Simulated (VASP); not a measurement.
**Li2O: single point with PBE**

Li2O:

```xyz
3
Lattice="0.0000 2.6661 1.7330 2.6661 0.0000 1.7330 2.6661 2.6661 0.0000" Properties=species:S:1:pos:R:3 pbc="T T T"
Li    1.3331    1.3331    0.8665
Li    3.9992    3.9992    2.5995
O     0.0000    0.0000    0.0000
```

This cell differs from its parent crystal: ratio of the length along z to the lengths across it x 0.65, volume and fractional coordinates fixed.

```
Program             : VASP 6.6.1
Task                : single point
Functional          : PBE
Potentials or basis : VASP PAW PBE potentials, release 64 (Li_sv, O)
Cutoff              : 750 eV
k mesh              : 10 × 10 × 10
Occupations         : gaussian, width 0.05 eV
Spin                : no spin polarisation
```

```json
{"Pressure": "-1.4 GPa", "Band gap on the k mesh": "4.70 eV (least direct gap 4.77 eV)"}
```

Stress tensor (GPa, compression positive):
```
-25.94   0.00   0.00
  0.00 -25.94   0.00
  0.00   0.00  47.61
```

Levels at points of the mesh, in eV from the valence-band top:
| k point | band 2 | band 3 | band 4 | band 5 | band 6 | band 7 | band 8 | band 9 | band 10 | band 11 |
| --- | --- | --- | --- | --- | --- | --- | --- | --- | --- | --- |
| (0.00, 0.00, 0.00) | -44.64 | -16.09 | -0.82 | -0.82 | 0.00 | 4.77 | 9.34 | 13.85 | 13.85 | 14.30 |
| (0.50, 0.00, 0.00) | -45.10 | -15.68 | -3.30 | -1.73 | -0.53 | 7.72 | 8.80 | 9.36 | 14.21 | 14.99 |
| (0.50, 0.50, 0.00) | -44.68 | -15.40 | -3.24 | -3.24 | -1.07 | 4.76 | 10.86 | 10.86 | 12.98 | 16.67 |
| (0.50, 0.00, 0.50) | -44.66 | -15.87 | -2.77 | -1.04 | -0.82 | 4.70 | 9.46 | 11.90 | 14.45 | 16.11 |

It used 33 s of CPU time on 1 thread of Intel Xeon 8259CL (shared host).

Caveat: atoms lie so close that the PAW spheres overlap strongly, which falsifies energies and pressures; the stress differs along the axes, from -26 to 48 GPa. A k mesh can miss the band edges.
